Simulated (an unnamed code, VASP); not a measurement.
# Ir: VASP beside the unnamed code

```
Ir
1.0
     0.00000    1.94496    1.94496
     1.94496    0.00000    1.94496
     1.94496    1.94496    0.00000
Ir
1
Cartesian
  0.0000 0.0000 0.0000
```

Change from the starting cell: functional lda, volume scaled by 1.04.

Alike in both runs: task single point; functional LDA; k mesh 15 × 15 × 15; occupations fermi-dirac, width 0.05 eV; no spin polarisation.

|  | VASP | unnamed code |
| --- | --- | --- |
| version | VASP 6.6.1 | unnamed code |
| potentials or method | VASP PAW LDA potentials, release 64 (Ir), cutoff 500 eV | all-electron LAPW, scalar-relativistic |

```tsv
	VASP	unnamed code	unnamed code less VASP
pressure (GPa)	-19.5	-21.4	-1.92
```

LDA's correlation is that of Perdew and Zunger in VASP and of Perdew and Wang (1992) in the unnamed code. The unnamed code ran all-electron here, and VASP with PAW potentials.

Spin-orbit coupling is off throughout.

How long it took:

|  | VASP | unnamed code |
| --- | --- | --- |
| wall time | not given | 10 s |
| run on | 1 core | 1 thread |
| processor | Intel Xeon 8259CL | Intel Xeon Platinum 8559C (Emerald Rapids) |
| launch command | `mpirun -np 1 vasp_std > vasp.out` | `dft run input.yaml --threads 1 --pin off --max-ram 2048MiB --backend cpu --events-out ev --progress --plain --runs-dir out` |

Each time is that of a single run on a host shared with other jobs, which can slow it. A time includes anything else that the run computed. The unnamed code was a development build. These times show the scale of the cost.
